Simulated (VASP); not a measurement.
**CO2: single point with PBE+D3(BJ)**

CO2:

```
C O
1.0
     5.15177    0.00000    0.00000
     0.00000    5.15177    0.00000
     0.00000    0.00000    5.15177
C O
4 8
Cartesian
  0.0000 0.0000 0.0000
  2.5759 0.0000 2.5759
  2.5759 2.5759 0.0000
  0.0000 2.5759 2.5759
  0.6724 0.6724 0.6724
  1.9034 4.4793 3.2483
  3.2483 1.9034 4.4793
  4.4793 3.2483 1.9034
  4.4793 4.4793 4.4793
  3.2483 0.6724 1.9034
  1.9034 3.2483 0.6724
  0.6724 1.9034 3.2483
```

| Quantity | Value |
| --- | --- |
| Program | VASP 6.6.1 |
| Task | single point |
| Functional | PBE |
| Dispersion | D3(BJ) |
| Potentials or basis | VASP PAW PBE potentials, release 64 (C, O) |
| Cutoff | 520 eV |
| k mesh | 6 × 6 × 6 |
| Occupations | gaussian, width 0.01 eV |
| Spin | no spin polarisation |
| Dipole correction | no |
| Further INCAR settings | ALGO = Normal; EDIFF = 1e-06; NBANDS = 44 |

```
Pressure                   : 7.8 GPa
Largest force              : 0.648 eV/Å
Band gap on the k mesh     : 7.14 eV
Dispersion energy per atom : -0.094 eV
```

Forces on the atoms (eV/Å):
```
C    0.000  0.000  0.000
C    0.000  0.000  0.000
C    0.000  0.000  0.000
C    0.000  0.000  0.000
O    0.374  0.374  0.374
O   -0.374 -0.374  0.374
O    0.374 -0.374 -0.374
O   -0.374  0.374 -0.374
O   -0.374 -0.374 -0.374
O    0.374  0.374 -0.374
O   -0.374  0.374  0.374
O    0.374 -0.374  0.374
```

Levels at points of the mesh, in eV from the valence-band top:
```tsv
k point	band 28	band 29	band 30	band 31	band 32	band 33	band 34	band 35	band 36	band 37
(0.00, 0.00, 0.00)	-0.35	-0.35	-0.35	0.00	0.00	7.14	7.68	7.68	7.68	8.18
(0.50, 0.00, 0.00)	-0.67	-0.52	-0.52	-0.11	-0.11	7.62	7.62	7.98	7.98	8.38
(0.50, 0.50, 0.00)	-0.58	-0.45	-0.45	-0.45	-0.45	7.62	7.62	7.62	7.62	8.64
(0.50, 0.50, 0.50)	-0.61	-0.55	-0.55	-0.55	-0.55	7.57	7.57	7.57	7.57	8.99
```

Run time: 88 s on 1 thread of Oxide Virtual Turin-like Processor, on a shared host, peak memory 0.25 GiB.

Caveat: the cell stands under pressure. A k mesh can miss the band edges.
